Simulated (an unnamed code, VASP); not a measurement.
# Mg3CdSe4 in VASP and in the unnamed code

File INCAR:

```
SYSTEM = Mg3CdSe4
PREC = Accurate ; ENCUT = 600
EDIFF = 1E-7 ; ISMEAR = 0
SIGMA = 0.15 ; LREAL = .FALSE.
LASPH = .TRUE. ; NELM = 120
ALGO = Normal ; ISIF = 3
LWAVE = .FALSE. ; LCHARG = .FALSE.
GGA = PE ; IBRION = 2
NSW = 36 ; EDIFFG = -0.08
GGA_COMPAT = .FALSE. ; NELMIN = 4
```

The input KPOINTS:

```
regular mesh
0
G
  3 3 2
  0 0 0
```

POSCAR

```
Mg3CdSe4
1.0
    6.0185727200      0.0000000000      0.0000000000
   -3.0092863600      5.2122368700      0.0000000000
    0.0000000000      0.0000000000      6.8714000500
Mg Cd Se
3 1 4
Direct
    0.5000000000      0.0000000000      0.5000000000
    0.0000000000      0.5000000000      0.5000000000
    0.5000000000      0.5000000000      0.5000000000
    0.0000000000      0.0000000000      0.0000000000
    0.3333333300      0.6666666700      0.5000000000
    0.6666666700      0.3333333300      0.5000000000
    0.0000000000      0.0000000000      0.3249802400
    0.0000000000      0.0000000000      0.6750197600
```

Input for the unnamed code:

```yaml
crystal:
  lattice:
    - [6.01857272, 0.0, 0.0]
    - [-3.00928636, 5.21223687, 0.0]
    - [0.0, 0.0, 6.87140005]
  atoms:
    - { symbol: Mg, position: [0.5, 0.0, 0.5] }
    - { symbol: Mg, position: [0.0, 0.5, 0.5] }
    - { symbol: Mg, position: [0.5, 0.5, 0.5] }
    - { symbol: Cd, position: [0.0, 0.0, 0.0] }
    - { symbol: Se, position: [0.33333333, 0.66666667, 0.5] }
    - { symbol: Se, position: [0.66666667, 0.33333333, 0.5] }
    - { symbol: Se, position: [0.0, 0.0, 0.32498024] }
    - { symbol: Se, position: [0.0, 0.0, 0.67501976] }
basis:
  ecutwfc: 420
kpoints:
  mp_grid: { grid: [3, 3, 2] }
hamiltonian:
  xc: pbe
scf:
  occupations: { method: gaussian, width: 0.15 }
  lower_state_search: "off"
output:
  forces: true
  stress: true
  eigenvalues: true
relax:
  adjacent_minimum: "off"
  f_tol: 0.08
  max_steps: 16
  cell: { stress_tol: 0.8 }
```

Alike in both runs: task relaxation of cell and atoms; functional PBE; k mesh 3 × 3 × 2; occupations gaussian, width 0.15 eV; no spin polarisation.

|  | VASP | unnamed code |
| --- | --- | --- |
| version | VASP 6.6.1 | unnamed code |
| potentials or method | VASP PAW PBE potentials, release 64 (Mg, Cd, Se), cutoff 600 eV | scalar-relativistic, plane waves, PAW |
| valence electrons in the cell | 42 | 114 |

```tsv
	VASP	unnamed code	unnamed code less VASP
gap on the k mesh at the Fermi level, each at its own relaxed structure (eV)	none	none	-
relaxed volume (Å³/atom)	60.78	60.89	+0.118
relaxed length of the cell vector where the two differ most in proportion (Å)	8.279	8.315	+0.0356
```

A gap of «none» marks a metal or a gap that the smearing closes. VASP's potentials hold 42 valence electrons a cell and the unnamed code's 114, so a difference there can come from the potentials and not from the codes.

The k mesh is coarse, so the values compare programs but aren't converged. Noted on VASP's run: the volume moved by over 15 %.

Run times:

|  | VASP | unnamed code |
| --- | --- | --- |
| wall time | not given | 80 s |
| run on | 1 core | 1 thread |
| processor | Intel Xeon 8259CL | Intel Xeon Platinum 8559C (Emerald Rapids) |
| launch command | `mpirun -np 1 vasp_std > vasp.out` | `dft run input.yaml --threads 1 --pin off --max-ram 2560MiB --backend cpu --events-out ev --progress --plain --runs-dir out` |

Each time is that of a single run on a shared host, so it is rough. The unnamed code's time covers its whole relaxation, of 13 steps. The unnamed code was a development build. These times show the scale of the cost.
